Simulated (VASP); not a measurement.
# RbH6Pt (P6/mmm) in VASP: single point with PBE+U

Aim: the single point of RbH6Pt with PBE+U.

Everything below comes from runs of VASP 6.6.1. Logs are shortened: lines on timing, memory, paths and dates and some standing lists are left out, and cuts for length are marked.

## (1) The cell of the first run

Symmetry: P6/mmm, No. 191, hexagonal system. Conventional cell: a = 7.676 Å, b = 7.676 Å, c = 5.806 Å, α = 90.00°, β = 90.00°, γ = 120.00°. Within 3.9 Å of Rb (site symmetry 6/mmm) lie 2 Pt at 2.90 Å and 12 H at 3.86 Å. H (site symmetry mm2) has 1 H at 0.75 Å within 1.0 Å. Within 3.8 Å of Pt (site symmetry 6/mmm) lie 2 Rb at 2.90 Å.

## (2) Single point, PBE+U

INCAR reads:

```
SYSTEM = RbH6Pt
ALGO = Normal
EDIFF = 1E-6
ENCUT = 500
GGA = PE
GGA_COMPAT = .False.
ISIF = 2
ISMEAR = 0
LASPH = .True.
LCHARG = .False.
LDAU = .True.
LDAUJ = 0 0 0
LDAUL = -1 -1 2
LDAUPRINT = 1
LDAUTYPE = 2
LDAUU = 0 0 6
LMAXMIX = 4
LREAL = .False.
LWAVE = .False.
NBANDS = 22
NELM = 200
PREC = Accurate
SIGMA = 0.1
```

KPOINTS reads:

```
k-points
0
Gamma
  6 6 6
  0 0 0
```

POSCAR reads:

```
RbH6Pt
1.0
    7.6760144640      0.0000000000      0.0000000000
   -3.8380072320      6.6476235257      0.0000000000
    0.0000000000      0.0000000000      5.8063737705
Rb H Pt
1 6 1
Direct
    0.0000000000      0.0000000000      0.0000000000
    0.5282263311      0.4717736689      0.0000000000
    0.5282263311      0.0564526623      0.0000000000
    0.9435473377      0.4717736689      0.0000000000
    0.4717736689      0.5282263311      0.0000000000
    0.4717736689      0.9435473377      0.0000000000
    0.0564526623      0.5282263311      0.0000000000
    0.0000000000      0.0000000000      0.5000000000
```

Potentials or basis: VASP PAW PBE potentials, release 64 (Rb_sv, H, Pt).

The run is started by

```console
cat potpaw_PBE.64/Rb_sv/POTCAR potpaw_PBE.64/H/POTCAR potpaw_PBE.64/Pt/POTCAR > POTCAR
mpirun -np 1 vasp_std > vasp.out
```

OUTCAR:

```text
SYSTEM = RbH6Pt
   EDIFF = 1E-6
   ENCUT = 500
   GGA = PE
   ISIF = 2
   ISMEAR = 0
   LASPH = .True.
   LREAL = .False.
   NELM = 200
   PREC = Accurate

 ion  position               nearest neighbor table
   1  0.000  0.000  0.000-   8 2.90   8 2.90
   2  0.528  0.472  0.000-   5 0.75
   3  0.528  0.056  0.000-   6 0.75
   4  0.944  0.472  0.000-   7 0.75
   5  0.472  0.528  0.000-   2 0.75
   6  0.472  0.944  0.000-   3 0.75
   7  0.056  0.528  0.000-   4 0.75
   8  0.000  0.000  0.500-   1 2.90   1 2.90

  LATTYP: Found a hexagonal cell.
 ALAT       =     7.6760144640
 C/A-ratio  =     0.7564308011

  Lattice vectors:

 A1 = (   7.6760144640,   0.0000000000,   0.0000000000)
 A2 = (  -3.8380072320,   6.6476235257,   0.0000000000)
 A3 = (   0.0000000000,   0.0000000000,   5.8063737705)

Analysis of symmetry for initial positions (statically):
=====================================================================
 Subroutine PRICEL returns:
 Original cell was already a primitive cell.

 Routine SETGRP: Setting up the symmetry group for a
 hexagonal supercell.

 Subroutine GETGRP returns: Found 24 space group operations
 (whereof 24 operations were pure point group operations)
 out of a pool of 24 trial point group operations.

The static configuration has the point symmetry D_6h.

Analysis of symmetry for dynamics (positions and initial velocities):
=====================================================================
 Subroutine PRICEL returns:
 Original cell was already a primitive cell.

 Routine SETGRP: Setting up the symmetry group for a
 hexagonal supercell.

 Subroutine GETGRP returns: Found 24 space group operations
 (whereof 24 operations were pure point group operations)
 out of a pool of 24 trial point group operations.

The dynamic configuration has the point symmetry D_6h.

 Subroutine INISYM returns: Found 24 space group operations
 (whereof 24 operations are pure point group operations),
 and found     1 'primitive' translations

----------------------------------------------------------------------------------------

                                     Primitive cell

  volume of cell :     296.2833

  direct lattice vectors                    reciprocal lattice vectors
     7.676014464  0.000000000  0.000000000     0.130275940  0.075214849  0.000000000
    -3.838007232  6.647623526  0.000000000     0.000000000  0.150429698  0.000000000
     0.000000000  0.000000000  5.806373770     0.000000000  0.000000000  0.172224531

  length of vectors
     7.676014464  7.676014464  5.806373770     0.150429698  0.150429698  0.172224531

  position of ions in fractional coordinates (direct lattice)
     0.000000000  0.000000000  0.000000000
     0.528226331  0.471773669  0.000000000
     0.528226331  0.056452662  0.000000000
     0.943547338  0.471773669  0.000000000
     0.471773669  0.528226331  0.000000000
     0.471773669  0.943547338  0.000000000
     0.056452662  0.528226331  0.000000000
     0.000000000  0.000000000  0.500000000

  ion indices of the primitive-cell ions
   primitive index   ion index
                 1           1
                 2           2
                 3           3
                 4           4
                 5           5
                 6           6
                 7           7
                 8           8

----------------------------------------------------------------------------------------
[... 49 lines left out ...]
  0.166667  0.000000  0.500000      6.000000
  0.333333  0.000000  0.500000      6.000000
 [... further k-points ...]
   k-points           NKPTS =     28   k-points in BZ     NKDIM =     28   number of bands    NBANDS=     22
   number of dos      NEDOS =    301   number of ions     NIONS =      8
   total plane-waves  NPLWV = 131712
   dimension x,y,z NGX =    56 NGY =   56 NGZ =   42
   dimension x,y,z NGXF=   112 NGYF=  112 NGZF=   84
   ions per type =               1   6   1
   NGX,Y,Z   is equivalent  to a cutoff of  12.13, 12.13, 12.03 a.u.
   NGXF,Y,Z  is equivalent  to a cutoff of  24.26, 24.26, 24.05 a.u.
 SYSTEM =  RbH6Pt
   PREC   = accura    normal or accurate (medium, high low for compatibility)
   ISTART =      0    job   : 0-new  1-cont  2-samecut
   ICHARG =      2    charge: 1-file 2-atom 10-const
   ISPIN  =      1    spin polarized calculation?
   LNONCOLLINEAR =      F non collinear calculations
   LSORBIT =      F    spin-orbit coupling
   LASPH  =      T    aspherical Exc in radial PAW
   ENCUT  =  500.0 eV  36.75 Ry    6.06 a.u.  14.00 14.00 10.59*2*pi/ulx,y,z
   NELM   =    200;   NELMIN=  2; NELMDL= -5     # of ELM steps
   EDIFF  = 0.1E-05   stopping-criterion for ELM
   LREAL  =      F    real-space projection
[... 7 lines left out ...]
   TEBEG  =    0.0;   TEEND  =   0.0 temperature during run
   PSTRESS=    0.0 pullay stress
   NELECT =      25.0000    total number of electrons
   NUPDOWN=      -1.0000    fix difference up-down
   EMIN   =  10.00;   EMAX   =-10.00  energy-range for DOS
   EFERMI =   0.00;   METHOD = LEGACY
   ISMEAR =     0;   SIGMA  =   0.10  broadening in eV -4-tet -1-fermi 0-gaus
   EFERMI_NEDOS =   21; number of points for ismear=-14 and -15
   IALGO  =     38    algorithm
   IMIX   =      4    mixing-type and parameters
     AMIX     =   0.40;   BMIX     =  1.00
     AMIX_MAG =   1.60;   BMIX_MAG =  1.00
  volume/ion in A,a.u.               =      37.04       249.93
  Fermi-wavevector in a.u.,A,eV,Ry     =   0.718046  1.356911  7.015034  0.515590
  Thomas-Fermi vector in A             =   1.806883
   LORBIT       =      0    0 simple, 1 ext, 2 COOP (PROOUT), +10 PAW based schemes
 LDA+U is selected, type is set to LDAUTYPE =  2
   angular momentum for each species LDAUL =    -1   -1    2
   U (eV)           for each species LDAUU =   0.0  0.0  6.0
   J (eV)           for each species LDAUJ =   0.0  0.0  0.0
   GGA     = PE    functional components
   LHFCALC =     F    Hartree Fock is set to
   AEXX    =    0.0000 exact exchange contribution
   IVDW    =     0    specifies the selected vdW correction
   LEPSILON=     F    determine dielectric tensor
   LRPA    =     F    only Hartree local field effects (RPA)
 non-spin polarized calculation
 Gauss-broadening in eV      SIGMA  =   0.10
  energy-cutoff  :      500.00
  volume of cell :      296.28
 maximum number of plane-waves:      7550
 NGX is ok and might be reduce to    56

atom =   8  type =  3  l = 2

 onsite density matrix

spin component  1

  0.9388  0.0000 -0.0000  0.0000  0.0000
  0.0000  0.9208 -0.0000  0.0000 -0.0000
 -0.0000 -0.0000  0.9400 -0.0000  0.0000
  0.0000  0.0000 -0.0000  0.9208  0.0000
  0.0000 -0.0000  0.0000  0.0000  0.9388

spin component  2

  0.9388  0.0000 -0.0000  0.0000  0.0000
  0.0000  0.9208 -0.0000  0.0000 -0.0000
 -0.0000 -0.0000  0.9400 -0.0000  0.0000
  0.0000  0.0000 -0.0000  0.9208  0.0000
  0.0000 -0.0000  0.0000  0.0000  0.9388

 occupancies and eigenvectors

  o =  0.9208  v =  0.0000 -0.0000  0.0000 -1.0000  0.0000  0.0000  0.0000  0.0000  0.0000  0.0000      0.0000  0.0000  0.0000  0.0000  0.0000  0.0000  0.0000  0.0000  0.0000  0.0000
  o =  0.9208  v =  0.0000  0.0000  0.0000  0.0000  0.0000  0.0000 -0.0000  0.0000 -1.0000  0.0000      0.0000  0.0000  0.0000  0.0000  0.0000  0.0000  0.0000  0.0000  0.0000  0.0000
  o =  0.9208  v =  0.0000 -1.0000  0.0000  0.0000  0.0000  0.0000  0.0000  0.0000  0.0000  0.0000      0.0000  0.0000  0.0000  0.0000  0.0000  0.0000  0.0000  0.0000  0.0000  0.0000
  o =  0.9208  v =  0.0000  0.0000  0.0000  0.0000  0.0000  0.0000 -1.0000  0.0000  0.0000  0.0000      0.0000  0.0000  0.0000  0.0000  0.0000  0.0000  0.0000  0.0000  0.0000  0.0000
  o =  0.9388  v =  0.0000  0.0000  0.0000  0.0000  0.0000  1.0000  0.0000  0.0000  0.0000  0.0000      0.0000  0.0000  0.0000  0.0000  0.0000  0.0000  0.0000  0.0000  0.0000  0.0000
  o =  0.9388  v =  1.0000  0.0000  0.0000  0.0000  0.0000  0.0000  0.0000  0.0000  0.0000  0.0000      0.0000  0.0000  0.0000  0.0000  0.0000  0.0000  0.0000  0.0000  0.0000  0.0000
  o =  0.9388  v =  0.0000  0.0000  0.0000  0.0000  0.0000  0.0000  0.0000 -0.0000  0.0000  1.0000      0.0000  0.0000  0.0000  0.0000  0.0000  0.0000  0.0000  0.0000  0.0000  0.0000
  o =  0.9388  v =  0.0000  0.0000 -0.0000  0.0000  1.0000  0.0000  0.0000  0.0000  0.0000  0.0000      0.0000  0.0000  0.0000  0.0000  0.0000  0.0000  0.0000  0.0000  0.0000  0.0000
  o =  0.9400  v =  0.0000 -0.0000 -1.0000 -0.0000 -0.0000  0.0000  0.0000  0.0000  0.0000  0.0000      0.0000  0.0000  0.0000  0.0000  0.0000  0.0000  0.0000  0.0000  0.0000  0.0000
  o =  0.9400  v =  0.0000  0.0000  0.0000  0.0000  0.0000  0.0000 -0.0000 -1.0000 -0.0000 -0.0000      0.0000  0.0000  0.0000  0.0000  0.0000  0.0000  0.0000  0.0000  0.0000  0.0000

 number of electron      25.0000000 magnetization

 Free energy of the ion-electron system (eV)
  ---------------------------------------------------
  ext. energy  EPLUGINS =         0.00000000
  ---------------------------------------------------
  free energy    TOTEN  =       -21.44069235 eV

  energy without entropy =      -21.43983482  energy(sigma->0) =      -21.44026359

 E-fermi :  -2.1781     XC(G=0):  -4.3554

 val. band max:       -2.3644541079   @ k =   0.3333   0.3333   0.1667
 cond. band min:      -2.0267833208   @ k =   0.0000   0.0000   0.3333
 fundamental gap:      0.3376707871
 Fermi energy:        -2.1781079893

 k-point     1 :       0.0000    0.0000    0.0000
  band No.  band energies     occupation
      1     -29.4477      2.00000
      2     -13.5842      2.00000
      3     -13.5842      2.00000
      4     -13.5190      2.00000
      5      -9.4438      2.00000
      6      -9.0944      2.00000
[... 589 lines left out ...]
     21       3.2423      0.00000
     22       3.2623      0.00000

 [... further k-points ...]
[... 5 lines left out ...]
  --------------------------------------------------------------------------------------
  -------------------------------------------------------------------------------------
  Total       -0.1277199     -0.1277199     -1.1191872      0.0000000      0.0000000      0.0000000
  in kB       -0.6906562     -0.6906562     -6.0521003      0.0000000      0.0000000      0.0000000
  external PRESSURE =      -2.4778043 kB  Pullay stress =       0.0000000 kB

 VOLUME and BASIS-vectors are now :
 -----------------------------------------------------------------------------
  energy-cutoff  :      500.00
  volume of cell :      296.28
      direct lattice vectors                 reciprocal lattice vectors
     7.676014464  0.000000000  0.000000000     0.130275940  0.075214849  0.000000000
    -3.838007232  6.647623526  0.000000000     0.000000000  0.150429698  0.000000000
     0.000000000  0.000000000  5.806373770     0.000000000  0.000000000  0.172224531

 POSITION                                       TOTAL-FORCE (eV/Angst)
 -----------------------------------------------------------------------------------
      0.00000      0.00000      0.00000         0.000000      0.000000      0.000000
      2.24400      3.13617      0.00000        -0.005174      0.002987      0.000000
      3.83801      0.37528      0.00000         0.000000     -0.005974      0.000000
      5.43201      3.13617      0.00000         0.005174      0.002987     -0.000000
      1.59401      3.51145      0.00000         0.005174     -0.002987      0.000000
      0.00000      6.27235      0.00000        -0.000000      0.005974     -0.000000
     -1.59401      3.51145      0.00000        -0.005174     -0.002987     -0.000000
      0.00000      0.00000      2.90319         0.000000      0.000000      0.000000
 -----------------------------------------------------------------------------------
    total drift:                               -0.000000      0.000000      0.000000

  FREE ENERGIE OF THE ION-ELECTRON SYSTEM (eV)
  ---------------------------------------------------
  free  energy   TOTEN  =       -21.4406923518 eV

  energy  without entropy=      -21.4398348240  energy(sigma->0) =      -21.44026359
```

Wall time 2.8 min (1 thread of Intel Xeon 8481C, shared host); peak memory 0.45 GiB.

Results:

```
Free energy            : -21.4407 eV
Pressure               : -0.2 GPa
Largest force          : 0.006 eV/Å
Band gap on the k mesh : zero (an odd number of electrons rules out a gap without spin polarisation)
```

Forces on the atoms (eV/Å):
```
Rb   0.000  0.000  0.000
H   -0.005  0.003  0.000
H    0.000 -0.006  0.000
H    0.005  0.003  0.000
H    0.005 -0.003  0.000
H    0.000  0.006  0.000
H   -0.005 -0.003  0.000
Pt   0.000  0.000  0.000
```

Stress tensor (GPa, compression positive):
```
-0.07  0.00  0.00
 0.00 -0.07  0.00
 0.00  0.00 -0.61
```

Eigenvalues of the final occupation matrices:
```tsv
site	spin	trace	eigenvalues
site 8 d	1	4.66	0.92 0.92 0.94 0.94 0.94
site 8 d	2	4.66	0.92 0.92 0.94 0.94 0.94
```

Caveat: spin-orbit coupling is left out, which moves the levels of the heavy elements; an odd number of electrons without spin polarisation forces a metal; a magnetic or distorted state may lie lower; U without spin polarisation on a metal has little footing; the U is typed as a test and isn't derived for this compound.

The gap in the log of VASP goes by the Fermi energy; the results here count the filled bands.